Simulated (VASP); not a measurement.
# PdPt2 (Fd-3m) in VASP: single point with PBE

Aim: the single point of PdPt2 with PBE.

Everything below comes from runs of VASP 6.6.1. Logs are shortened: lines on timing, memory, paths and dates and some standing lists are left out, and cuts for length are marked.

**1. The cell of the first run**

Symmetry: Fd-3m, No. 227, cubic system. Conventional cell: a = 7.117 Å, b = 7.117 Å, c = 7.117 Å, α = 90.00°, β = 90.00°, γ = 90.00°. Pd (site symmetry -43m) has 12 Pt at 2.95 Å and 4 Pd at 3.08 Å within 3.9 Å. Pt (site symmetry -3m) has 6 Pt at 2.52 Å and 6 Pd at 2.95 Å within 3.3 Å.

**2. Single point, PBE**

INCAR reads:

```
SYSTEM = PdPt2
PREC = Accurate ; ENCUT = 500
EDIFF = 1E-6 ; ISMEAR = 0
SIGMA = 0.1 ; LREAL = .FALSE.
LASPH = .TRUE. ; NELM = 120
ALGO = Normal ; ISIF = 2
LWAVE = .FALSE. ; LCHARG = .TRUE.
GGA = PE ; LELF = .TRUE.
LVHAR = .TRUE. ; NBANDS = 39
GGA_COMPAT = .FALSE.
```

KPOINTS reads:

```
Automatic mesh
0
G
  4 4 4
  0 0 0
```

POSCAR reads:

```
PdPt2
1.0
    0.0000000000      3.5583820117      3.5583820117
    3.5583820117      0.0000000000      3.5583820117
    3.5583820117      3.5583820117      0.0000000000
Pd Pt
2 4
Direct
    0.0000000000      0.0000000000      0.0000000000
    0.2500000000      0.2500000000      0.2500000000
    0.6250000000      0.6250000000      0.6250000000
    0.1250000000      0.6250000000      0.6250000000
    0.6250000000      0.6250000000      0.1250000000
    0.6250000000      0.1250000000      0.6250000000
```

Potentials or basis: VASP PAW PBE potentials, release 64 (Pd, Pt).

Run with:

```sh
cat potpaw_PBE.64/Pd/POTCAR potpaw_PBE.64/Pt/POTCAR > POTCAR
mpirun -np 1 vasp_std > vasp.out
```

OUTCAR:

```text
SYSTEM = PdPt2
   PREC = Accurate
   ENCUT = 500
   EDIFF = 1E-6
   ISMEAR = 0
   LREAL = .FALSE.
   LASPH = .TRUE.
   NELM = 120
   ISIF = 2
   GGA = PE

 ion  position               nearest neighbor table
   1  0.000  0.000  0.000-   4 2.95   5 2.95   6 2.95   3 2.95   3 2.95   3 2.95   6 2.95   4 2.95
                             6 2.95   5 2.95   4 2.95   5 2.95   2 3.08   2 3.08   2 3.08   2 3.08
   2  0.250  0.250  0.250-   4 2.95   5 2.95   6 2.95   3 2.95   3 2.95   3 2.95   4 2.95   4 2.95
                             5 2.95   6 2.95   5 2.95   6 2.95   1 3.08   1 3.08   1 3.08   1 3.08
   3  0.625  0.625  0.625-   4 2.52   5 2.52   6 2.52   5 2.52   6 2.52   4 2.52   1 2.95   2 2.95
                             1 2.95   2 2.95   1 2.95   2 2.95
   4  0.125  0.625  0.625-   3 2.52   5 2.52   6 2.52   3 2.52   5 2.52   6 2.52   1 2.95   2 2.95
                             2 2.95   1 2.95   2 2.95   1 2.95
   5  0.625  0.625  0.125-   3 2.52   3 2.52   4 2.52   6 2.52   6 2.52   4 2.52   1 2.95   2 2.95
                             1 2.95   2 2.95   1 2.95   2 2.95
   6  0.625  0.125  0.625-   3 2.52   5 2.52   3 2.52   4 2.52   5 2.52   4 2.52   1 2.95   2 2.95
                             1 2.95   2 2.95   1 2.95   2 2.95

  LATTYP: Found a face centered cubic cell.
 ALAT       =     7.1167640234

  Lattice vectors:

 A1 = (   0.0000000000,   3.5583820117,   3.5583820117)
 A2 = (   3.5583820117,   0.0000000000,   3.5583820117)
 A3 = (   3.5583820117,   3.5583820117,   0.0000000000)

Analysis of symmetry for initial positions (statically):
=====================================================================
 Subroutine PRICEL returns:
 Original cell was already a primitive cell.

 Routine SETGRP: Setting up the symmetry group for a
 face centered cubic supercell.

 Subroutine GETGRP returns: Found 48 space group operations
 (whereof 24 operations were pure point group operations)
 out of a pool of 48 trial point group operations.

The static configuration has the point symmetry T_d .
 The point group associated with its full space group is O_h .

Analysis of symmetry for dynamics (positions and initial velocities):
=====================================================================
 Subroutine PRICEL returns:
 Original cell was already a primitive cell.

 Routine SETGRP: Setting up the symmetry group for a
 face centered cubic supercell.

 Subroutine GETGRP returns: Found 48 space group operations
 (whereof 24 operations were pure point group operations)
 out of a pool of 48 trial point group operations.

The dynamic configuration has the point symmetry T_d .
 The point group associated with its full space group is O_h .

[... 94 lines left out ...]
   NFREE  =      0    steps in history (QN), initial steepest desc. (CG)
   ISIF   =      2    stress and relaxation
   ISYM   =      2    0-nonsym 1-usesym 2-fastsym
   POTIM  = 0.5000    time-step for ionic-motion
   TEBEG  =    0.0;   TEEND  =   0.0 temperature during run
   PSTRESS=    0.0 pullay stress
   NELECT =      60.0000    total number of electrons
   NUPDOWN=      -1.0000    fix difference up-down
   EMIN   =  10.00;   EMAX   =-10.00  energy-range for DOS
   EFERMI =   0.00;   METHOD = LEGACY
   ISMEAR =     0;   SIGMA  =   0.10  broadening in eV -4-tet -1-fermi 0-gaus
   EFERMI_NEDOS =   21; number of points for ismear=-14 and -15
   IALGO  =     38    algorithm
   IMIX   =      4    mixing-type and parameters
     AMIX     =   0.40;   BMIX     =  1.00
     AMIX_MAG =   1.60;   BMIX_MAG =  1.00
  volume/ion in A,a.u.               =      15.02       101.35
  Fermi-wavevector in a.u.,A,eV,Ry     =   1.429539  2.701437 27.804618  2.043582
  Thomas-Fermi vector in A             =   2.549482
   LORBIT       =      0    0 simple, 1 ext, 2 COOP (PROOUT), +10 PAW based schemes
   GGA     = PE    functional components
   LHFCALC =     F    Hartree Fock is set to
   AEXX    =    0.0000 exact exchange contribution
   IVDW    =     0    specifies the selected vdW correction
   LEPSILON=     F    determine dielectric tensor
   LRPA    =     F    only Hartree local field effects (RPA)
 non-spin polarized calculation
 Gauss-broadening in eV      SIGMA  =   0.10
  energy-cutoff  :      500.00
  volume of cell :       90.11
 maximum number of plane-waves:      2302
 NGX is ok and might be reduce to    40

 number of electron      59.9999999 magnetization

 Free energy of the ion-electron system (eV)
  ---------------------------------------------------
  ext. energy  EPLUGINS =         0.00000000
  ---------------------------------------------------
  free energy    TOTEN  =       -32.71752998 eV

  energy without entropy =      -32.67928459  energy(sigma->0) =      -32.69840728

 E-fermi :  10.8346     XC(G=0): -13.2879

 val. band max:       10.7871122647   @ k =   0.0000   0.0000   0.0000
 cond. band min:      10.8444166349   @ k =  -0.2500   0.5000   0.2500
 fundamental gap:      0.0573043702
 Fermi energy:        10.8345797926

 k-point     1 :       0.0000    0.0000    0.0000
  band No.  band energies     occupation
      1       0.2114      2.00000
      2       2.9029      2.00000
      3       3.4897      2.00000
      4       3.4897      2.00000
      5       3.4897      2.00000
      6       4.9959      2.00000
[... 325 lines left out ...]
     38      17.8815      0.00000
     39      22.1739      0.00000

------------------------ aborting loop because EDIFF is reached ----------------------------------------

  FORCE on cell =-STRESS in cart. coord.  units (eV):
  Direction    XX          YY          ZZ          XY          YZ          ZX
  --------------------------------------------------------------------------------------
  -------------------------------------------------------------------------------------
  Total       16.4654609     16.4654609     16.4654609     -0.0000000      0.0000000     -0.0000000
  in kB      292.7499086    292.7499086    292.7499086     -0.0000000      0.0000000     -0.0000000
  external PRESSURE =     292.7499086 kB  Pullay stress =       0.0000000 kB

 VOLUME and BASIS-vectors are now :
 -----------------------------------------------------------------------------
  energy-cutoff  :      500.00
  volume of cell :       90.11
      direct lattice vectors                 reciprocal lattice vectors
     0.000000000  3.558382012  3.558382012    -0.140513300  0.140513300  0.140513300
     3.558382012  0.000000000  3.558382012     0.140513300 -0.140513300  0.140513300
     3.558382012  3.558382012  0.000000000     0.140513300  0.140513300 -0.140513300

 POSITION                                       TOTAL-FORCE (eV/Angst)
 -----------------------------------------------------------------------------------
      0.00000      0.00000      0.00000         0.000000      0.000000      0.000000
      1.77919      1.77919      1.77919         0.000000     -0.000000     -0.000000
      4.44798      4.44798      4.44798        -0.000000     -0.000000     -0.000000
      4.44798      2.66879      2.66879        -0.000000     -0.000000     -0.000000
      2.66879      2.66879      4.44798        -0.000000     -0.000000     -0.000000
      2.66879      4.44798      2.66879        -0.000000     -0.000000     -0.000000
 -----------------------------------------------------------------------------------
    total drift:                                0.000000      0.000000      0.000000

  FREE ENERGIE OF THE ION-ELECTRON SYSTEM (eV)
  ---------------------------------------------------
  free  energy   TOTEN  =       -32.7175299781 eV

  energy  without entropy=      -32.6792845856  energy(sigma->0) =      -32.69840728
```

OSZICAR:

```text
N       E                     dE             d eps       ncg     rms          rms(c)
DAV:   1     0.394139566308E+03    0.39414E+03   -0.29715E+04   624   0.145E+03
DAV:   2    -0.226218204772E+02   -0.41676E+03   -0.39621E+03   687   0.335E+02
DAV:   3    -0.348032503997E+02   -0.12181E+02   -0.11967E+02   730   0.593E+01
DAV:   4    -0.349160518708E+02   -0.11280E+00   -0.11275E+00   666   0.588E+00
DAV:   5    -0.349178589235E+02   -0.18071E-02   -0.18070E-02   722   0.772E-01    0.332E+01
DAV:   6    -0.340483911478E+02    0.86947E+00   -0.13135E+01   689   0.254E+01    0.250E+01
DAV:   7    -0.336034884248E+02    0.44490E+00   -0.15906E+01   667   0.267E+01    0.138E+01
DAV:   8    -0.327695173323E+02    0.83397E+00   -0.18186E+00   667   0.123E+01    0.346E+00
DAV:   9    -0.327316916905E+02    0.37826E-01   -0.38369E-01   660   0.496E+00    0.168E+00
DAV:  10    -0.327186086311E+02    0.13083E-01   -0.86748E-02   653   0.259E+00    0.267E-01
DAV:  11    -0.327176300236E+02    0.97861E-03   -0.21347E-03   668   0.381E-01    0.955E-02
DAV:  12    -0.327175360901E+02    0.93934E-04   -0.20904E-04   681   0.105E-01    0.332E-02
DAV:  13    -0.327175303046E+02    0.57855E-05   -0.26504E-05   687   0.358E-02    0.106E-02
DAV:  14    -0.327175299781E+02    0.32653E-06   -0.37797E-06   538   0.127E-02
   1 F= -.32717530E+02 E0= -.32698407E+02  d E =-.382454E-01
```

Run time: 47 s. Hardware: 1 thread of AMD EPYC (Zen 3), shared host; peak memory 0.21 GiB.

Results:

| Quantity | Value |
| --- | --- |
| Free energy | -32.7175 eV |
| Pressure | 29.3 GPa |
| Band gap on the k mesh | zero (bands 30 and 31 overlap by 2.01 eV) |

Caveat: the k points lie up to 0.38 Å⁻¹ apart, too coarse for converged energies and pressures of a metal; spin-orbit coupling is left out, which moves the levels of the heavy elements.

The gap in the log of VASP goes by the Fermi energy; the results here count the filled bands.